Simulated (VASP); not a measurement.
Here is a VASP 6.6.1 calculation.

POSCAR

```
Nb
1.0
   -1.6524198467      1.6524198467      1.6524198467
    1.6524198467     -1.6524198467      1.6524198467
    1.6524198467      1.6524198467     -1.6524198467
Nb
1
Direct
    0.0000000000      0.0000000000      0.0000000000
```

INCAR.step1

```
PREC = Accurate ; ENCUT = 550
ISMEAR = 1 ; SIGMA = 0.02
LREAL = F ; LASPH = T
NELM = 120 ; NBANDS = 12
GGA = PE ; ALGO = Normal
EDIFF = 1E-5 ; LWAVE = T
LCHARG = F ; GGA_COMPAT = F
```

The input INCAR.step2:

```
PREC = Accurate ; ENCUT = 550
EDIFF = 1E-6 ; ISMEAR = 1
SIGMA = 0.02 ; LREAL = F
LASPH = T ; NELM = 120
ALGO = Normal ; ISIF = 2
LWAVE = F ; LCHARG = F
METAGGA = R2SCAN ; LMIXTAU = T
NBANDS = 12 ; ISTART = 1
GGA_COMPAT = F
```

Contents of KPOINTS:

```
regular mesh
0
Gamma
  9 9 9
```

Potentials or basis: VASP PAW PBE potentials, release 64 (Nb_sv).

The run is started by

```bash
$ cat potpaw_PBE.64/Nb_sv/POTCAR > POTCAR
$ cp INCAR.step1 INCAR
$ mpirun -np 1 vasp_std > vasp.out
$ cp INCAR.step2 INCAR
$ mpirun -np 1 vasp_std > vasp.out
```

**Question.** What does it give for the pressure?

**Answer.** -0.2 GPa.

**Question.** What does it give for the band gap on the k mesh?

**Answer.** Zero (an odd number of electrons rules out a gap without spin polarisation).

Caveat: the PAW data sets were made with another functional, which shifts forces and pressure a little.

Cost: the r2SCAN single point behind this needed 25 s of wall time on one MPI rank of Intel Xeon 8481C. The host was shared with other jobs.
